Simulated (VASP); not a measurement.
Wanted: the native input for a VASP 6.6.1 run.

- Task: electric field gradients
- Functional: PBE
- Potentials or basis: VASP PAW PBE potentials, release 64 (Pt)
- Cutoff: 400 eV
- k mesh: 15 × 15 × 15
- Occupations: fermi-dirac, width 0.05 eV
- Spin: no spin polarisation
- Dipole correction: no
- Further INCAR settings: ALGO = Normal; EDIFF = 1e-08; NBANDS = 11

The structure of Pt lies in POSCAR:

```
Pt
1.0
   -1.5917987336      1.5917987336      1.5917987336
    1.5917987336     -1.5917987336      1.5917987336
    1.5917987336      1.5917987336     -1.5917987336
Pt
1
Direct
    0.0000000000      0.0000000000      0.0000000000
```

This isn't the form of Pt at room conditions, which is fcc.

These files were run (other wordings do the same):

INCAR

```
SYSTEM = Pt
PREC     = Accurate       ! precision mode
ENCUT    = 400            ! plane-wave cutoff, eV
EDIFF    = 1E-8           ! SCF threshold, eV
ISMEAR   = -1             ! smearing method
SIGMA    = 0.05           ! smearing width, eV
LREAL    = .False.        ! projectors in reciprocal space
LASPH    = .True.         ! aspherical terms in the spheres
NELM     = 120            ! most SCF steps
ALGO     = Normal         ! electronic algorithm
ISIF     = 2              ! what is computed and relaxed
LWAVE    = .False.        ! write WAVECAR
LCHARG   = .False.        ! write CHGCAR
GGA      = PE             ! functional
LEFG     = .True.       
NBANDS   = 11             ! bands
GGA_COMPAT= .False.
```

KPOINTS

```
regular mesh
0
Gamma
  15 15 15
  0 0 0
```

Potentials or basis: VASP PAW PBE potentials, release 64 (Pt).

Launch:

```bash
$ cat potpaw_PBE.64/Pt/POTCAR > POTCAR
$ mpirun -np 1 vasp_std > vasp.out
```

It gave:

```
Pressure                                : -4.8 GPa
Band gap on the k mesh                  : zero (bands 5 and 6 overlap by 2.01 eV)
Largest electric field gradient by atom : under 0.05 V/Å² on every atom
```

Caveat: the cell stands under tension; spin-orbit coupling is left out, which moves the levels of the heavy elements.

Run time: 16 s on 1 thread of Intel(R) Xeon(R) Processor (Emerald Rapids) (shared host), peak memory 0.13 GiB.
